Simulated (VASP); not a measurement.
# CrFeO2 (P6_3/mmc) in VASP: a series of runs

CrFeO2 is run at these levels: r2SCAN; tasks: single point.

Everything below comes from runs of VASP 6.6.1. Logs are shortened: lines on timing, memory, paths and dates and some standing lists are left out, and cuts for length are marked.

## 1. The cell of the first run

It takes space group P6_3/mmc (No. 194, hexagonal). Conventional cell: a = 2.725 Å, b = 2.725 Å, c = 11.805 Å, α = 90.00°, β = 90.00°, γ = 120.00°. Within 2.4 Å of Cr (site symmetry -6m2) lie 2 O at 1.84 Å. O (site symmetry 3m) has 1 Cr at 1.84 Å and 3 Fe at 1.93 Å within 2.4 Å. Fe (site symmetry -3m) has 6 O at 1.93 Å within 2.6 Å.

## 2. Single point, r2SCAN

The input, POSCAR:

```
CrFeO2
1.0
    1.3625051157      2.3599280859      0.0000000000
   -1.3625051157      2.3599280859      0.0000000000
    0.0000000000      0.0000000000     11.8048415009
Cr O Fe
2 4 2
Direct
    0.3333333333      0.3333333333      0.2500000000
    0.6666666667      0.6666666667      0.7500000000
    0.3333333333      0.3333333333      0.0940578914
    0.6666666667      0.6666666667      0.5940578914
    0.3333333333      0.3333333333      0.4059421086
    0.6666666667      0.6666666667      0.9059421086
    0.0000000000      0.0000000000      0.0000000000
    0.0000000000      0.0000000000      0.5000000000
```

The input, INCAR.step1:

```
SYSTEM = CrFeO2
PREC     = Accurate       ! precision mode
ENCUT    = 520            ! plane-wave cutoff, eV
ISMEAR   = -1             ! smearing method
SIGMA    = 0.1            ! smearing width, eV
LREAL    = .False.        ! projectors in reciprocal space
LASPH    = .True.         ! aspherical terms in the spheres
NELM     = 100            ! most SCF steps
NBANDS   = 42             ! bands
GGA      = PE             ! functional
ALGO     = Normal         ! electronic algorithm
EDIFF    = 1E-4           ! SCF threshold, eV
LWAVE    = .True.         ! write WAVECAR
LCHARG   = .False.        ! write CHGCAR
```

The input, INCAR.step2:

```
SYSTEM = CrFeO2
PREC     = Accurate       ! precision mode
ENCUT    = 520            ! plane-wave cutoff, eV
EDIFF    = 1E-6           ! SCF threshold, eV
ISMEAR   = -1             ! smearing method
SIGMA    = 0.1            ! smearing width, eV
LREAL    = .False.        ! projectors in reciprocal space
LASPH    = .True.         ! aspherical terms in the spheres
NELM     = 100            ! most SCF steps
ALGO     = Normal         ! electronic algorithm
ISIF     = 2              ! what is computed and relaxed
LWAVE    = .False.        ! write WAVECAR
LCHARG   = .False.        ! write CHGCAR
METAGGA  = R2SCAN         ! meta-GGA
LMIXTAU  = .True.       
NBANDS   = 42             ! bands
ISTART   = 1
```

The input, KPOINTS:

```
Automatic mesh
0
Gamma
  7 7 2
  0 0 0
```

Potentials or basis: VASP PAW PBE potentials, release 64 (Cr_pv, O, Fe).

Command:

```console
cat potpaw_PBE.64/Cr_pv/POTCAR potpaw_PBE.64/O/POTCAR potpaw_PBE.64/Fe/POTCAR > POTCAR
cp INCAR.step1 INCAR
mpirun -np 1 vasp_std > vasp.out
cp INCAR.step2 INCAR
mpirun -np 1 vasp_std > vasp.out
```

OUTCAR:

```text
SYSTEM = CrFeO2
   PREC = Accurate
   ENCUT = 520
   EDIFF = 1E-6
   ISMEAR = -1
   LREAL = .False.
   LASPH = .True.
   NELM = 100
   ISIF = 2
   METAGGA = R2SCAN
   ISTART = 1

 ion  position               nearest neighbor table
   1  0.333  0.333  0.250-   3 1.84   5 1.84
   2  0.667  0.667  0.750-   4 1.84   6 1.84
   3  0.333  0.333  0.094-   1 1.84   7 1.93   7 1.93   7 1.93
   4  0.667  0.667  0.594-   2 1.84   8 1.93   8 1.93   8 1.93
   5  0.333  0.333  0.406-   1 1.84   8 1.93   8 1.93   8 1.93
   6  0.667  0.667  0.906-   2 1.84   7 1.93   7 1.93   7 1.93
   7  0.000  0.000  0.000-   3 1.93   6 1.93   6 1.93   6 1.93   3 1.93   3 1.93
   8  0.000  0.000  0.500-   4 1.93   5 1.93   4 1.93   4 1.93   5 1.93   5 1.93

  LATTYP: Found a hexagonal cell.
 ALAT       =     2.7250102313
 C/A-ratio  =     4.3320356618

  Lattice vectors:

 A1 = (   1.3625051157,  -2.3599280859,   0.0000000000)
 A2 = (   1.3625051157,   2.3599280859,   0.0000000000)
 A3 = (   0.0000000000,   0.0000000000,  11.8048415009)

Analysis of symmetry for initial positions (statically):
=====================================================================
 Subroutine PRICEL returns:
 Original cell was already a primitive cell.

 Routine SETGRP: Setting up the symmetry group for a
 hexagonal supercell.

 Subroutine GETGRP returns: Found 24 space group operations
 (whereof 12 operations were pure point group operations)
 out of a pool of 24 trial point group operations.

The static configuration has the point symmetry D_3d.
 The point group associated with its full space group is D_6h.

Analysis of symmetry for dynamics (positions and initial velocities):
=====================================================================
 Subroutine PRICEL returns:
 Original cell was already a primitive cell.

 Routine SETGRP: Setting up the symmetry group for a
 hexagonal supercell.

 Subroutine GETGRP returns: Found 24 space group operations
 (whereof 12 operations were pure point group operations)
 out of a pool of 24 trial point group operations.

The dynamic configuration has the point symmetry D_3d.
 The point group associated with its full space group is D_6h.

 Subroutine INISYM returns: Found 24 space group operations
 (whereof 12 operations are pure point group operations),
 and found     1 'primitive' translations

----------------------------------------------------------------------------------------

                                     Primitive cell

  volume of cell :      75.9149

  direct lattice vectors                    reciprocal lattice vectors
     1.362505116  2.359928086  0.000000000     0.366971099  0.211870863  0.000000000
    -1.362505116  2.359928086  0.000000000    -0.366971099  0.211870863  0.000000000
     0.000000000  0.000000000 11.804841501     0.000000000  0.000000000  0.084711006

  length of vectors
     2.725010231  2.725010231 11.804841501     0.423741726  0.423741726  0.084711006

  position of ions in fractional coordinates (direct lattice)
     0.333333333  0.333333333  0.250000000
     0.666666667  0.666666667  0.750000000
     0.333333333  0.333333333  0.094057891
     0.666666667  0.666666667  0.594057891
     0.333333333  0.333333333  0.405942109
     0.666666667  0.666666667  0.905942109
     0.000000000  0.000000000  0.000000000
     0.000000000  0.000000000  0.500000000

  ion indices of the primitive-cell ions
   primitive index   ion index
                 1           1
                 2           2
                 3           3
                 4           4
                 5           5
                 6           6
                 7           7
                 8           8

----------------------------------------------------------------------------------------

 KPOINTS: Automatic mesh

Automatic generation of k-mesh.
 Grid dimensions read from file:
 generate k-points for:    7    7    2

 Generating k-lattice:

  Cartesian coordinates                     Fractional coordinates (reciprocal lattice)
     0.052424443  0.030267266  0.000000000     0.142857143  0.000000000  0.000000000
    -0.052424443  0.030267266  0.000000000     0.000000000  0.142857143  0.000000000
     0.000000000  0.000000000  0.042355503     0.000000000  0.000000000  0.500000000

  Length of vectors
     0.060534532  0.060534532  0.042355503

  Shift w.r.t. Gamma in fractional coordinates (k-lattice)
     0.000000000  0.000000000  0.000000000

 Subroutine IBZKPT returns following result:
 ===========================================

 Found     16 irreducible k-points:

 Following reciprocal coordinates:
            Coordinates               Weight
  0.000000  0.000000  0.000000      1.000000
  0.142857  0.000000  0.000000      6.000000
  0.285714  0.000000  0.000000      6.000000
  0.428571  0.000000  0.000000      6.000000
  0.285714  0.142857  0.000000      6.000000
  0.428571  0.142857  0.000000     12.000000
[... 8 lines left out ...]
 -0.428571  0.142857  0.500000      6.000000
 -0.428571  0.285714  0.500000      6.000000
   k-points           NKPTS =     16   k-points in BZ     NKDIM =     16   number of bands    NBANDS=     42
   number of dos      NEDOS =    301   number of ions     NIONS =      8
   total plane-waves  NPLWV =  36000
   dimension x,y,z NGX =    20 NGY =   20 NGZ =   90
   dimension x,y,z NGXF=    40 NGYF=   40 NGZF=  180
   ions per type =               2   4   2
   NGX,Y,Z   is equivalent  to a cutoff of  12.20, 12.20, 12.67 a.u.
   NGXF,Y,Z  is equivalent  to a cutoff of  24.40, 24.40, 25.35 a.u.
 SYSTEM =  CrFeO2
   PREC   = accura    normal or accurate (medium, high low for compatibility)
   ISTART =      1    job   : 0-new  1-cont  2-samecut
   ICHARG =      0    charge: 1-file 2-atom 10-const
   ISPIN  =      1    spin polarized calculation?
   LNONCOLLINEAR =      F non collinear calculations
   LSORBIT =      F    spin-orbit coupling
   LASPH  =      T    aspherical Exc in radial PAW
   ENCUT  =  520.0 eV  38.22 Ry    6.18 a.u.   5.07  5.07 21.95*2*pi/ulx,y,z
   NELM   =    100;   NELMIN=  2; NELMDL=  0     # of ELM steps
   EDIFF  = 0.1E-05   stopping-criterion for ELM
   LREAL  =      F    real-space projection
   EDIFFG = 0.1E-04   stopping-criterion for IOM
   NSW    =      0    number of steps for IOM
   IBRION =     -1    ionic relax: 0-MD 1-quasi-New 2-CG
   NFREE  =      0    steps in history (QN), initial steepest desc. (CG)
   ISIF   =      2    stress and relaxation
   ISYM   =      2    0-nonsym 1-usesym 2-fastsym
   POTIM  = 0.5000    time-step for ionic-motion
   TEBEG  =    0.0;   TEEND  =   0.0 temperature during run
   PSTRESS=    0.0 pullay stress
   NELECT =      64.0000    total number of electrons
   NUPDOWN=      -1.0000    fix difference up-down
   EMIN   =  10.00;   EMAX   =-10.00  energy-range for DOS
   EFERMI =   0.00;   METHOD = LEGACY
   ISMEAR =    -1;   SIGMA  =   0.10  broadening in eV -4-tet -1-fermi 0-gaus
   EFERMI_NEDOS =   21; number of points for ismear=-14 and -15
   IALGO  =     38    algorithm
   IMIX   =      4    mixing-type and parameters
     AMIX     =   0.40;   BMIX     =  1.00
     AMIX_MAG =   1.60;   BMIX_MAG =  1.00
  volume/ion in A,a.u.               =       9.49        64.04
  Fermi-wavevector in a.u.,A,eV,Ry     =   1.546533  2.922523 32.541920  2.391764
  Thomas-Fermi vector in A             =   2.651755
   LORBIT       =      0    0 simple, 1 ext, 2 COOP (PROOUT), +10 PAW based schemes
   METAGGA = R2SCAN    functional components
   LHFCALC =     F    Hartree Fock is set to
   AEXX    =    0.0000 exact exchange contribution
   IVDW    =     0    specifies the selected vdW correction
   LEPSILON=     F    determine dielectric tensor
   LRPA    =     F    only Hartree local field effects (RPA)
 non-spin polarized calculation
  energy-cutoff  :      520.00
  volume of cell :       75.91
 maximum number of plane-waves:      2069
   NGX = 11   NGY = 11   NGZ = 43

 number of electron      64.0000027 magnetization

 Free energy of the ion-electron system (eV)
  ---------------------------------------------------
  ext. energy  EPLUGINS =         0.00000000
  ---------------------------------------------------
  free energy    TOTEN  =       -89.43709338 eV

  energy without entropy =      -89.16099247  energy(sigma->0) =      -89.29904293

 E-fermi :   7.1270     XC(G=0): -13.4596

 val. band max:        7.0421611088   @ k =  -0.4286   0.1429   0.0000
 cond. band min:       7.1491759307   @ k =  -0.4286   0.2857   0.0000
 fundamental gap:      0.1070148220
 Fermi energy:         7.1269694346

 k-point     1 :       0.0000    0.0000    0.0000
  band No.  band energies     occupation
      1     -38.3792      2.00000
      2     -38.3790      2.00000
      3     -37.4966      2.00000
      4     -37.4966      2.00000
      5     -37.4965      2.00000
      6     -37.4965      2.00000
[... 34 lines left out ...]
     41      10.0083      0.00000
     42      10.1489      0.00000

 k-point     2 :       0.1429    0.0000    0.0000
  band No.  band energies     occupation
      1     -38.3699      2.00000
      2     -38.3697      2.00000
      3     -37.5661      2.00000
      4     -37.5661      2.00000
      5     -37.5128      2.00000
      6     -37.5128      2.00000
[... 34 lines left out ...]
     41       9.9773      0.00000
     42      10.1486      0.00000

 k-point     3 :       0.2857    0.0000    0.0000
  band No.  band energies     occupation
      1     -38.3489      2.00000
      2     -38.3489      2.00000
      3     -37.7206      2.00000
      4     -37.7206      2.00000
      5     -37.5493      2.00000
      6     -37.5493      2.00000
[... 537 lines left out ...]
      4     -37.8376      2.00000
      5     -37.6262      2.00000
      6     -37.6262      2.00000
[... 34 lines left out ...]
     41       9.9343      0.00000
     42       9.9343      0.00000

 k-point    16 :      -0.4286    0.2857    0.5000
  band No.  band energies     occupation
      1     -38.3254      2.00000
      2     -38.3254      2.00000
      3     -37.7887      2.00000
      4     -37.7887      2.00000
      5     -37.6948      2.00000
      6     -37.6948      2.00000
[... 34 lines left out ...]
     41       9.9041      0.00000
     42       9.9041      0.00000

------------------------ aborting loop because EDIFF is reached ----------------------------------------

  FORCE on cell =-STRESS in cart. coord.  units (eV):
  Direction    XX          YY          ZZ          XY          YZ          ZX
  --------------------------------------------------------------------------------------
  -------------------------------------------------------------------------------------
  Total        0.9695515      0.9695515      0.9366719      0.0000000      0.0000000      0.0000000
  in kB       20.4622968     20.4622968     19.7683758      0.0000000      0.0000000      0.0000000
  external PRESSURE =      20.2309898 kB  Pullay stress =       0.0000000 kB

 VOLUME and BASIS-vectors are now :
 -----------------------------------------------------------------------------
  energy-cutoff  :      520.00
  volume of cell :       75.91
      direct lattice vectors                 reciprocal lattice vectors
     1.362505116  2.359928086  0.000000000     0.366971099  0.211870863  0.000000000
    -1.362505116  2.359928086  0.000000000    -0.366971099  0.211870863  0.000000000
     0.000000000  0.000000000 11.804841501     0.000000000  0.000000000  0.084711006

 POSITION                                       TOTAL-FORCE (eV/Angst)
 -----------------------------------------------------------------------------------
      0.00000      1.57329      2.95121         0.000000      0.000000      0.000000
      0.00000      3.14657      8.85363        -0.000000      0.000000      0.000000
      0.00000      1.57329      1.11034        -0.000000     -0.000000      0.167390
      0.00000      3.14657      7.01276        -0.000000     -0.000000      0.167390
      0.00000      1.57329      4.79208        -0.000000     -0.000000     -0.167390
      0.00000      3.14657     10.69450        -0.000000      0.000000     -0.167390
      0.00000      0.00000      0.00000        -0.000000     -0.000000      0.000000
      0.00000      0.00000      5.90242        -0.000000     -0.000000      0.000000
 -----------------------------------------------------------------------------------
    total drift:                               -0.000000     -0.000000     -0.000000

  FREE ENERGIE OF THE ION-ELECTRON SYSTEM (eV)
  ---------------------------------------------------
  free  energy   TOTEN  =       -89.4370933813 eV

  energy  without entropy=      -89.1609924721  energy(sigma->0) =      -89.29904293
```

Wall time 4.3 min (1 thread of Intel Xeon 6975P-C (Granite Rapids), shared host); peak memory 0.21 GiB.

Results:

```yaml
Free_energy: -89.4371 eV
Pressure: 2.0 GPa
Largest_force: 0.167 eV/Å
Band_gap_on_the_k_mesh: zero (bands 32 and 33 overlap by 0.63 eV)
```

Forces on the atoms (eV/Å):
```
Cr   0.000  0.000  0.000
Cr   0.000  0.000  0.000
O    0.000  0.000  0.167
O    0.000  0.000  0.167
O    0.000  0.000 -0.167
O    0.000  0.000 -0.167
Fe   0.000  0.000  0.000
Fe   0.000  0.000  0.000
```

Levels at points of the mesh, in eV from the Fermi level:
```
           k point  band 29  band 30  band 31  band 32  band 33  band 34  band 35  band 36
(0.00, 0.00, 0.00)    -1.23    -0.75    -0.33    -0.33    -0.32    -0.32     0.47     0.47
(0.00, 0.00, 0.50)    -0.95    -0.95    -0.32    -0.32    -0.32    -0.32     0.83     0.83
```

Caveat: the k points lie up to 0.38 Å⁻¹ apart, too coarse for converged energies and pressures of a metal; the PAW data sets were made with another functional, which shifts forces and pressure a little; the run has no spin polarisation; semilocal functionals often make such compounds metallic where correlation or magnetic order opens a gap, which also shifts bond lengths.

(Continued in part 2 of 2.)
